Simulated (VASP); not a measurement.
## HgTe: single point with PBEsol

The system is HgTe.

```xyz
6
Lattice="4.6032 0.0000 0.0000 -2.3016 3.9865 0.0000 0.0000 0.0000 10.0344" Properties=species:S:1:pos:R:3 pbc="T T T"
Hg    0.8208    1.4216    0.0000
Hg   -1.4808    2.5649    6.6896
Hg    2.9617    0.0000    3.3448
Te    1.0632    1.8415    5.0172
Te   -1.2384    2.1449    1.6724
Te    2.4768    0.0000    8.3620
```

This cell differs from its parent crystal: biaxial strain in the a-b plane: +2.0 %.

| Item | Value |
| --- | --- |
| Program | VASP 6.6.1 |
| Task | single point |
| Functional | PBEsol |
| Potentials or basis | VASP PAW PBE potentials, release 64 (Hg, Te) |
| Cutoff | 520 eV |
| k mesh | 12 × 12 × 4 |
| Occupations | gaussian, width 0.02 eV |
| Spin | no spin polarisation |

```yaml
Pressure: -0.8 GPa
Largest_force: 0.065 eV/Å
Band_gap_on_the_k_mesh: 0.30 eV, indirect (least direct gap 0.40 eV)
```

Forces in eV/Å, atoms in the order of the input:
```
Hg   0.003  0.005  0.000
Hg   0.003 -0.005  0.000
Hg  -0.005  0.000  0.000
Te   0.033  0.057  0.000
Te   0.033 -0.057  0.000
Te  -0.065  0.000  0.000
```

Stress tensor (GPa, compression positive):
```
-1.04  0.00  0.00
 0.00 -1.04  0.00
 0.00  0.00 -0.43
```

Levels at points of the mesh, in eV from the valence-band top:
| k point | band 23 | band 24 | band 25 | band 26 | band 27 | band 28 | band 29 | band 30 | band 31 | band 32 |
| --- | --- | --- | --- | --- | --- | --- | --- | --- | --- | --- |
| (0.00, 0.00, 0.00) | -1.24 | -1.24 | -0.29 | -0.29 | -0.10 | 0.30 | 1.93 | 1.93 | 3.07 | 3.07 |
| (0.50, 0.00, 0.00) | -2.32 | -2.26 | -1.49 | -1.18 | -0.90 | 0.65 | 1.23 | 1.73 | 2.73 | 3.93 |
| (0.00, 0.00, 0.50) | -1.42 | -1.30 | -0.34 | -0.34 | 0.00 | 1.28 | 1.28 | 1.92 | 2.41 | 3.99 |
| (0.50, 0.00, 0.50) | -2.54 | -2.07 | -2.04 | -1.23 | -0.89 | 0.83 | 1.33 | 2.40 | 2.84 | 3.83 |

Wall time 4.6 min on 1 thread of Intel(R) Xeon(R) 6975P-C (Granite Rapids), on a shared host, peak memory 0.55 GiB.

Caveat: the cell differs from its parent crystal (biaxial strain in the a-b plane: +2.0 %); the PAW data sets were made with another functional, which shifts forces and pressure a little; spin-orbit coupling is left out, which moves the levels of the heavy elements. A k mesh can miss the band edges.
